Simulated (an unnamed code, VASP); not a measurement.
**One calculation of TeAs2, two programs**

Contents of INCAR:

```
SYSTEM = TeAs2
  PREC = Accurate
  ENCUT = 520
  EDIFF = 1E-6
  ISMEAR = 0
  SIGMA = 0.1
  LREAL = .False.
  LASPH = .True.
  NELM = 60
  ALGO = Normal
  ISIF = 2
  LWAVE = .False.
  LCHARG = .False.
  GGA = PE
  NBANDS = 25
```

Contents of KPOINTS:

```
Automatic mesh
0
Gamma
  2 2 2
  0 0 0
```

POSCAR

```
TeAs2
1.0
   -3.5384250182      3.6113235512      2.9204786852
    3.6029591789     -3.6337322061      3.0256330610
    3.4839869243      3.5792941122     -2.9475811904
Te As
2 4
Direct
    0.7534941941      0.2489875637      0.5005901135
   -0.0037434029      0.0087942455      0.0005062483
    0.3766980008      0.6212238959      0.2529450446
    0.3567793491      0.1190369637      0.7438269195
    0.3730038209      0.6273384098      0.7633821795
    0.8700221555      0.6288698902      0.2490186865
```

Input for the unnamed code:

```yaml
crystal:
  lattice:
    - [-3.5384250182, 3.6113235512, 2.9204786852]
    - [3.6029591789, -3.6337322061, 3.025633061]
    - [3.4839869243, 3.5792941122, -2.9475811904]
  atoms:
    - { symbol: Te, position: [0.7534941941, 0.2489875637, 0.5005901135] }
    - { symbol: Te, position: [-0.0037434029, 0.0087942455, 0.0005062483] }
    - { symbol: As, position: [0.3766980008, 0.6212238959, 0.2529450446] }
    - { symbol: As, position: [0.3567793491, 0.1190369637, 0.7438269195] }
    - { symbol: As, position: [0.3730038209, 0.6273384098, 0.7633821795] }
    - { symbol: As, position: [0.8700221555, 0.6288698902, 0.2490186865] }
basis:
  ecutwfc: 420
kpoints:
  mp_grid: { grid: [2, 2, 2] }
hamiltonian:
  xc: pbe
scf:
  occupations: { method: gaussian, width: 0.1 }
output:
  forces: true
  stress: true
  eigenvalues: true
```

Change from the starting cell: kmesh displaced: [2, 2, 2] Gamma-centred.

Alike in both runs: task single point; functional PBE; k mesh 2 × 2 × 2; occupations gaussian, width 0.1 eV; no spin polarisation.

|  | VASP | unnamed code |
| --- | --- | --- |
| version | VASP 6.6.1 | unnamed code |
| potentials or method | VASP PAW PBE potentials, release 64 (Te, As), cutoff 520 eV | scalar-relativistic, plane waves, PAW |
| valence electrons in the cell | 32 | 92 |

VASP gave:

```
gap on the k mesh at the Fermi level (eV)                     : none
pressure (GPa)                                                : -1.5
traceless stress, the component that is largest in VASP (GPa) : -2.02
rms of the force components (eV/Å)                            : 0.506
```

Q: Which values does the unnamed code return?

A: gap on the k mesh at the Fermi level (eV): none; pressure (GPa): -1.5; traceless stress, the component that is largest in VASP (GPa): -2.02; rms of the force components (eV/Å): 0.507.

Atom by atom the forces differ by 0.002 eV/Å (rms over components). A gap of «none» marks a metal or a gap that the smearing closes. The functional is the same, so the differences come from potentials, cutoffs and numerics. VASP's potentials hold 32 valence electrons a cell and the unnamed code's 92, so a difference there can come from the potentials and not from the codes.

The k mesh is coarse, so the values compare programs but aren't converged. Neither program's run includes spin-orbit coupling.

How long it took:

|  | unnamed code | VASP |
| --- | --- | --- |
| wall time | 3.8 s | not given |
| run on | 1 thread | 1 core |
| processor | Intel Xeon at 2.7 GHz | Intel Xeon Platinum 8559C (Emerald Rapids) |
| launch command | `dft run input.yaml --threads 1 --pin off --max-ram 2560MiB --backend cpu --events-out ev --progress --plain --runs-dir out` | `mpirun -np 1 vasp_std > vasp.out` |

Each run was timed once on a shared host, so it is rough. A time includes anything else that the run computed. The unnamed code was a development build. These times show the scale of the cost.
